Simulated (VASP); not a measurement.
# TaTe (Pm-3m) in VASP: a series of runs

The runs below take TaTe through single point, with PBE.

All numbers are computed with VASP 6.6.1; they aren't measurements. Logs are shortened: lines on timing, memory, paths and dates and some standing lists are left out, and cuts for length are marked.

## 1. The cell of the first run

Symmetry: Pm-3m, No. 221, cubic system. Conventional cell: a = 3.617 Å, b = 3.617 Å, c = 3.617 Å, α = 90.00°, β = 90.00°, γ = 90.00°. Ta (site symmetry m-3m) has 8 Te at 3.13 Å and 6 Ta at 3.62 Å within 4.1 Å. Within 4.1 Å of Te (site symmetry m-3m) lie 8 Ta at 3.13 Å and 6 Te at 3.62 Å.

## 2. Single point, PBE

The input, INCAR:

```
SYSTEM = TaTe
PREC = Accurate
ENCUT = 500
EDIFF = 1E-6
ISMEAR = 0
SIGMA = 0.028000000000000004
LREAL = .False.
LASPH = .True.
NELM = 120
ALGO = Normal
ISIF = 2
LWAVE = .False.
LCHARG = .False.
GGA = PE
NBANDS = 16
GGA_COMPAT = .False.
```

The input, KPOINTS:

```
Automatic mesh
0
Gamma
  7 7 7
  0 0 0
```

The input, POSCAR:

```
TaTe
1.0
    3.6169455900      0.0000000000      0.0000000000
    0.0000000000      3.6169455900      0.0000000000
    0.0000000000      0.0000000000      3.6169455900
Ta Te
1 1
Direct
    0.0000000000      0.0000000000      0.0000000000
    0.5000000000      0.5000000000      0.5000000000
```

Potentials or basis: VASP PAW PBE potentials, release 64 (Ta_pv, Te).

Launch:

```console
$ cat potpaw_PBE.64/Ta_pv/POTCAR potpaw_PBE.64/Te/POTCAR > POTCAR
$ mpirun -np 1 vasp_std > vasp.out
```

OUTCAR:

```text
SYSTEM = TaTe
   PREC = Accurate
   ENCUT = 500
   EDIFF = 1E-6
   ISMEAR = 0
   LREAL = .False.
   LASPH = .True.
   NELM = 120
   ISIF = 2
   GGA = PE

 ion  position               nearest neighbor table
   1  0.000  0.000  0.000-   2 3.13   2 3.13   2 3.13   2 3.13   2 3.13   2 3.13   2 3.13   2 3.13

   2  0.500  0.500  0.500-   1 3.13   1 3.13   1 3.13   1 3.13   1 3.13   1 3.13   1 3.13   1 3.13

  LATTYP: Found a simple cubic cell.
 ALAT       =     3.6169455900

  Lattice vectors:

 A1 = (   3.6169455900,   0.0000000000,   0.0000000000)
 A2 = (   0.0000000000,   3.6169455900,   0.0000000000)
 A3 = (   0.0000000000,   0.0000000000,   3.6169455900)

Analysis of symmetry for initial positions (statically):
=====================================================================
 Subroutine PRICEL returns:
 Original cell was already a primitive cell.

 Routine SETGRP: Setting up the symmetry group for a
 simple cubic supercell.

 Subroutine GETGRP returns: Found 48 space group operations
 (whereof 48 operations were pure point group operations)
 out of a pool of 48 trial point group operations.

The static configuration has the point symmetry O_h .

Analysis of symmetry for dynamics (positions and initial velocities):
=====================================================================
 Subroutine PRICEL returns:
 Original cell was already a primitive cell.

 Routine SETGRP: Setting up the symmetry group for a
 simple cubic supercell.

 Subroutine GETGRP returns: Found 48 space group operations
 (whereof 48 operations were pure point group operations)
 out of a pool of 48 trial point group operations.

The dynamic configuration has the point symmetry O_h .

 Subroutine INISYM returns: Found 48 space group operations
 (whereof 48 operations are pure point group operations),
 and found     1 'primitive' translations

----------------------------------------------------------------------------------------

                                     Primitive cell

  volume of cell :      47.3180

  direct lattice vectors                    reciprocal lattice vectors
     3.616945590  0.000000000  0.000000000     0.276476374  0.000000000  0.000000000
     0.000000000  3.616945590  0.000000000     0.000000000  0.276476374  0.000000000
     0.000000000  0.000000000  3.616945590     0.000000000  0.000000000  0.276476374

  length of vectors
     3.616945590  3.616945590  3.616945590     0.276476374  0.276476374  0.276476374

  position of ions in fractional coordinates (direct lattice)
     0.000000000  0.000000000  0.000000000
     0.500000000  0.500000000  0.500000000

  ion indices of the primitive-cell ions
   primitive index   ion index
                 1           1
                 2           2

----------------------------------------------------------------------------------------

 KPOINTS: Automatic mesh

Automatic generation of k-mesh.
 Grid dimensions read from file:
 generate k-points for:    7    7    7

 Generating k-lattice:

  Cartesian coordinates                     Fractional coordinates (reciprocal lattice)
     0.039496625  0.000000000  0.000000000     0.142857143  0.000000000  0.000000000
     0.000000000  0.039496625  0.000000000     0.000000000  0.142857143  0.000000000
     0.000000000  0.000000000  0.039496625     0.000000000  0.000000000  0.142857143

  Length of vectors
     0.039496625  0.039496625  0.039496625

  Shift w.r.t. Gamma in fractional coordinates (k-lattice)
     0.000000000  0.000000000  0.000000000

 Subroutine IBZKPT returns following result:
 ===========================================

 Found     20 irreducible k-points:

 Following reciprocal coordinates:
            Coordinates               Weight
  0.000000  0.000000  0.000000      1.000000
  0.142857  0.000000  0.000000      6.000000
  0.285714  0.000000  0.000000      6.000000
  0.428571  0.000000  0.000000      6.000000
  0.142857  0.142857  0.000000     12.000000
  0.285714  0.142857  0.000000     24.000000
[... 12 lines left out ...]
  0.428571  0.428571  0.285714     24.000000
  0.428571  0.428571  0.428571      8.000000
   k-points           NKPTS =     20   k-points in BZ     NKDIM =     20   number of bands    NBANDS=     16
   number of dos      NEDOS =    301   number of ions     NIONS =      2
   total plane-waves  NPLWV =  21952
   dimension x,y,z NGX =    28 NGY =   28 NGZ =   28
   dimension x,y,z NGXF=    56 NGYF=   56 NGZF=   56
   ions per type =               1   1
   NGX,Y,Z   is equivalent  to a cutoff of  12.87, 12.87, 12.87 a.u.
   NGXF,Y,Z  is equivalent  to a cutoff of  25.74, 25.74, 25.74 a.u.
 SYSTEM =  TaTe
   PREC   = accura    normal or accurate (medium, high low for compatibility)
   ISTART =      0    job   : 0-new  1-cont  2-samecut
   ICHARG =      2    charge: 1-file 2-atom 10-const
   ISPIN  =      1    spin polarized calculation?
   LNONCOLLINEAR =      F non collinear calculations
   LSORBIT =      F    spin-orbit coupling
   LASPH  =      T    aspherical Exc in radial PAW
   ENCUT  =  500.0 eV  36.75 Ry    6.06 a.u.   6.59  6.59  6.59*2*pi/ulx,y,z
   NELM   =    120;   NELMIN=  2; NELMDL= -5     # of ELM steps
   EDIFF  = 0.1E-05   stopping-criterion for ELM
   LREAL  =      F    real-space projection
[... 7 lines left out ...]
   TEBEG  =    0.0;   TEEND  =   0.0 temperature during run
   PSTRESS=    0.0 pullay stress
   NELECT =      17.0000    total number of electrons
   NUPDOWN=      -1.0000    fix difference up-down
   EMIN   =  10.00;   EMAX   =-10.00  energy-range for DOS
   EFERMI =   0.00;   METHOD = LEGACY
   ISMEAR =     0;   SIGMA  =   0.03  broadening in eV -4-tet -1-fermi 0-gaus
   EFERMI_NEDOS =   21; number of points for ismear=-14 and -15
   IALGO  =     38    algorithm
   IMIX   =      4    mixing-type and parameters
     AMIX     =   0.40;   BMIX     =  1.00
     AMIX_MAG =   1.60;   BMIX_MAG =  1.00
  volume/ion in A,a.u.               =      23.66       159.66
  Fermi-wavevector in a.u.,A,eV,Ry     =   1.163811  2.199284 18.428496  1.354456
  Thomas-Fermi vector in A             =   2.300356
   LORBIT       =      0    0 simple, 1 ext, 2 COOP (PROOUT), +10 PAW based schemes
   GGA     = PE    functional components
   LHFCALC =     F    Hartree Fock is set to
   AEXX    =    0.0000 exact exchange contribution
   IVDW    =     0    specifies the selected vdW correction
   LEPSILON=     F    determine dielectric tensor
   LRPA    =     F    only Hartree local field effects (RPA)
 non-spin polarized calculation
 Gauss-broadening in eV      SIGMA  =   0.03
  energy-cutoff  :      500.00
  volume of cell :       47.32
 maximum number of plane-waves:      1225
 NGX is ok and might be reduce to    28
   NGX = 13   NGY = 13   NGZ = 13

 number of electron      17.0000002 magnetization

 Free energy of the ion-electron system (eV)
  ---------------------------------------------------
  ext. energy  EPLUGINS =         0.00000000
  ---------------------------------------------------
  free energy    TOTEN  =       -14.10914714 eV

  energy without entropy =      -14.10749081  energy(sigma->0) =      -14.10831898

 E-fermi :   7.8079     XC(G=0): -11.0941

 val. band max:        7.7631837733   @ k =   0.4286   0.4286   0.1429
 cond. band min:       7.8129809871   @ k =   0.4286   0.4286   0.1429
 fundamental gap:      0.0497972137
 Fermi energy:         7.8079139344

 k-point     1 :       0.0000    0.0000    0.0000
  band No.  band energies     occupation
      1     -27.6091      2.00000
      2     -27.6091      2.00000
      3     -27.6091      2.00000
      4      -5.9795      2.00000
      5       5.5485      2.00000
      6       5.5485      2.00000
[... 8 lines left out ...]
     15      15.4956      0.00000
     16      19.7890      0.00000

 k-point     2 :       0.1429    0.0000    0.0000
  band No.  band energies     occupation
      1     -27.6232      2.00000
      2     -27.6078      2.00000
      3     -27.6078      2.00000
      4      -5.7802      2.00000
      5       3.9403      2.00000
      6       5.6555      2.00000
[... 8 lines left out ...]
     15      16.0843      0.00000
     16      18.5974      0.00000

 k-point     3 :       0.2857    0.0000    0.0000
  band No.  band energies     occupation
      1     -27.6546      2.00000
      2     -27.6048      2.00000
      3     -27.6048      2.00000
      4      -5.2486      2.00000
      5       1.8368      2.00000
      6       5.4825      2.00000
[... 8 lines left out ...]
     15      16.1562      0.00000
     16      16.3083      0.00000

 k-point     4 :       0.4286    0.0000    0.0000
  band No.  band energies     occupation
      1     -27.6797      2.00000
      2     -27.6025      2.00000
      3     -27.6025      2.00000
      4      -4.6763      2.00000
      5       0.4235      2.00000
      6       5.1874      2.00000
[... 8 lines left out ...]
     15      13.8513      0.00000
     16      14.4938      0.00000

 k-point     5 :       0.1429    0.1429    0.0000
  band No.  band energies     occupation
      1     -27.6222      2.00000
      2     -27.6213      2.00000
      3     -27.6065      2.00000
      4      -5.5916      2.00000
      5       3.8120      2.00000
      6       4.2948      2.00000
[... 8 lines left out ...]
     15      15.9283      0.00000
     16      16.6701      0.00000

 k-point     6 :       0.2857    0.1429    0.0000
  band No.  band energies     occupation
      1     -27.6530      2.00000
      2     -27.6186      2.00000
      3     -27.6037      2.00000
      4      -5.0937      2.00000
      5       2.0044      2.00000
      6       4.3864      2.00000
[... 8 lines left out ...]
     15      14.4985      0.00000
     16      16.2077      0.00000

 k-point     7 :       0.4286    0.1429    0.0000
  band No.  band energies     occupation
      1     -27.6779      2.00000
      2     -27.6161      2.00000
      3     -27.6014      2.00000
      4      -4.5691      2.00000
      5       0.6888      2.00000
      6       4.5422      2.00000
[... 8 lines left out ...]
     15      14.0199      0.00000
     16      15.0477      0.00000

 k-point     8 :       0.2857    0.2857    0.0000
  band No.  band energies     occupation
      1     -27.6501      2.00000
      2     -27.6486      2.00000
      3     -27.6011      2.00000
      4      -4.6960      2.00000
      5       2.1417      2.00000
      6       3.1764      2.00000
[... 8 lines left out ...]
     15      16.2534      0.00000
     16      16.3172      0.00000

 k-point     9 :       0.4286    0.2857    0.0000
  band No.  band energies     occupation
      1     -27.6739      2.00000
      2     -27.6464      2.00000
      3     -27.5990      2.00000
      4      -4.3025      2.00000
      5       1.4180      2.00000
      6       3.3525      2.00000
[... 8 lines left out ...]
     15      16.5373      0.00000
     16      16.5597      0.00000
[... 96 lines left out ...]
 k-point    15 :       0.4286    0.2857    0.1429
  band No.  band energies     occupation
      1     -27.6722      2.00000
      2     -27.6450      2.00000
      3     -27.6122      2.00000
      4      -4.1654      2.00000
      5       1.5985      2.00000
      6       3.2835      2.00000
[... 8 lines left out ...]
     15      14.6641      0.00000
     16      16.4684      0.00000

 k-point    16 :       0.4286    0.4286    0.1429
  band No.  band energies     occupation
      1     -27.6692      2.00000
      2     -27.6689      2.00000
      3     -27.6101      2.00000
      4      -3.8922      2.00000
      5       2.2739      2.00000
      6       2.5051      2.00000
[... 8 lines left out ...]
     15      14.8179      0.00000
     16      17.1020      0.00000

 k-point    17 :       0.2857    0.2857    0.2857
  band No.  band energies     occupation
      1     -27.6461      2.00000
      2     -27.6436      2.00000
      3     -27.6436      2.00000
      4      -4.1808      2.00000
      5       3.0543      2.00000
      6       3.0543      2.00000
[... 8 lines left out ...]
     15      14.5247      0.00000
     16      17.5801      0.00000

 k-point    18 :       0.4286    0.2857    0.2857
  band No.  band energies     occupation
      1     -27.6684      2.00000
      2     -27.6426      2.00000
      3     -27.6409      2.00000
      4      -3.8129      2.00000
      5       2.0052      2.00000
      6       2.9732      2.00000
[... 8 lines left out ...]
     15      13.8440      0.00000
     16      17.1527      0.00000

 k-point    19 :       0.4286    0.4286    0.2857
  band No.  band energies     occupation
      1     -27.6654      2.00000
      2     -27.6651      2.00000
      3     -27.6391      2.00000
      4      -3.4649      2.00000
      5       2.2880      2.00000
      6       2.3223      2.00000
[... 8 lines left out ...]
     15      13.4687      0.00000
     16      15.3032      0.00000

 k-point    20 :       0.4286    0.4286    0.4286
  band No.  band energies     occupation
      1     -27.6626      2.00000
      2     -27.6621      2.00000
      3     -27.6621      2.00000
      4      -3.0189      2.00000
      5       2.1812      2.00000
      6       2.1812      2.00000
[... 8 lines left out ...]
     15      12.2114      0.00000
     16      13.1769      0.00000

------------------------ aborting loop because EDIFF is reached ----------------------------------------

  FORCE on cell =-STRESS in cart. coord.  units (eV):
  Direction    XX          YY          ZZ          XY          YZ          ZX
  --------------------------------------------------------------------------------------
  -------------------------------------------------------------------------------------
  Total       -4.8951045     -4.8951045     -4.8951045      0.0000000      0.0000000      0.0000000
  in kB     -165.7473613   -165.7473613   -165.7473613      0.0000000      0.0000000      0.0000000
  external PRESSURE =    -165.7473613 kB  Pullay stress =       0.0000000 kB

 VOLUME and BASIS-vectors are now :
 -----------------------------------------------------------------------------
  energy-cutoff  :      500.00
  volume of cell :       47.32
      direct lattice vectors                 reciprocal lattice vectors
     3.616945590  0.000000000  0.000000000     0.276476374  0.000000000  0.000000000
     0.000000000  3.616945590  0.000000000     0.000000000  0.276476374  0.000000000
     0.000000000  0.000000000  3.616945590     0.000000000  0.000000000  0.276476374

 POSITION                                       TOTAL-FORCE (eV/Angst)
 -----------------------------------------------------------------------------------
      0.00000      0.00000      0.00000         0.000000      0.000000      0.000000
      1.80847      1.80847      1.80847         0.000000      0.000000      0.000000
 -----------------------------------------------------------------------------------
    total drift:                               -0.000000      0.000000     -0.000000

  FREE ENERGIE OF THE ION-ELECTRON SYSTEM (eV)
  ---------------------------------------------------
  free  energy   TOTEN  =       -14.1091471387 eV

  energy  without entropy=      -14.1074908145  energy(sigma->0) =      -14.10831898
```

Wall time 14 s (1 thread of Intel Xeon (Emerald Rapids), shared host); peak memory 0.16 GiB.

What came out:

| Quantity | Value |
| --- | --- |
| Free energy | -14.1091 eV |
| Pressure | -16.6 GPa |
| Band gap on the k mesh | zero (an odd number of electrons rules out a gap without spin polarisation) |

Caveat: the cell stands under tension; spin-orbit coupling is left out, which moves the levels of the heavy elements; an odd number of electrons without spin polarisation forces a metal; a magnetic or distorted state may lie lower.

## 3. Single point, PBE

The input, INCAR:

```
SYSTEM = TaTe
PREC = Accurate
ENCUT = 500
EDIFF = 1E-6
ISMEAR = 0
SIGMA = 0.024
LREAL = .FALSE.
LASPH = .TRUE.
NELM = 120
ALGO = Normal
ISIF = 2
LWAVE = .FALSE.
LCHARG = .FALSE.
GGA = PE
NBANDS = 16
GGA_COMPAT = .FALSE.
```

The input, KPOINTS:

```
regular mesh
0
G
  7 7 7
  0 0 0
```

POSCAR is that of step 2.

Potentials or basis: VASP PAW PBE potentials, release 64 (Ta_pv, Te).

Launch:

```console
$ cat potpaw_PBE.64/Ta_pv/POTCAR potpaw_PBE.64/Te/POTCAR > POTCAR
$ mpirun -np 1 vasp_std > vasp.out
```

OUTCAR:

```text
SYSTEM = TaTe
   PREC = Accurate
   ENCUT = 500
   EDIFF = 1E-6
   ISMEAR = 0
   LREAL = .FALSE.
   LASPH = .TRUE.
   NELM = 120
   ISIF = 2
   GGA = PE

 ion  position               nearest neighbor table
   1  0.000  0.000  0.000-   2 3.13   2 3.13   2 3.13   2 3.13   2 3.13   2 3.13   2 3.13   2 3.13

   2  0.500  0.500  0.500-   1 3.13   1 3.13   1 3.13   1 3.13   1 3.13   1 3.13   1 3.13   1 3.13

  LATTYP: Found a simple cubic cell.
 ALAT       =     3.6169455900

  Lattice vectors:

 A1 = (   3.6169455900,   0.0000000000,   0.0000000000)
[... 561 lines left out ...]

  FORCE on cell =-STRESS in cart. coord.  units (eV):
  Direction    XX          YY          ZZ          XY          YZ          ZX
  --------------------------------------------------------------------------------------
  -------------------------------------------------------------------------------------
  Total       -4.8951278     -4.8951278     -4.8951278      0.0000000      0.0000000     -0.0000000
  in kB     -165.7481502   -165.7481502   -165.7481502      0.0000000      0.0000000     -0.0000000
  external PRESSURE =    -165.7481502 kB  Pullay stress =       0.0000000 kB

 VOLUME and BASIS-vectors are now :
 -----------------------------------------------------------------------------
  energy-cutoff  :      500.00
  volume of cell :       47.32
      direct lattice vectors                 reciprocal lattice vectors
     3.616945590  0.000000000  0.000000000     0.276476374  0.000000000  0.000000000
     0.000000000  3.616945590  0.000000000     0.000000000  0.276476374  0.000000000
     0.000000000  0.000000000  3.616945590     0.000000000  0.000000000  0.276476374

 POSITION                                       TOTAL-FORCE (eV/Angst)
 -----------------------------------------------------------------------------------
      0.00000      0.00000      0.00000         0.000000      0.000000      0.000000
      1.80847      1.80847      1.80847         0.000000      0.000000      0.000000
 -----------------------------------------------------------------------------------
    total drift:                               -0.000000      0.000000     -0.000000

  FREE ENERGIE OF THE ION-ELECTRON SYSTEM (eV)
  ---------------------------------------------------
  free  energy   TOTEN  =       -14.1089205882 eV

  energy  without entropy=      -14.1076165367  energy(sigma->0) =      -14.10826856
```

Wall time 15 s (1 thread of Intel Xeon (Emerald Rapids), shared host); peak memory 0.16 GiB.

Results:

| Item | Value |
| --- | --- |
| Free energy | -14.1089 eV |
| Pressure | -16.6 GPa |
| Band gap on the k mesh | zero (an odd number of electrons rules out a gap without spin polarisation) |

Caveat: the cell stands under tension; spin-orbit coupling is left out, which moves the levels of the heavy elements; an odd number of electrons without spin polarisation forces a metal; a magnetic or distorted state may lie lower.

The gap in the log of VASP goes by the Fermi energy; the results here count the filled bands.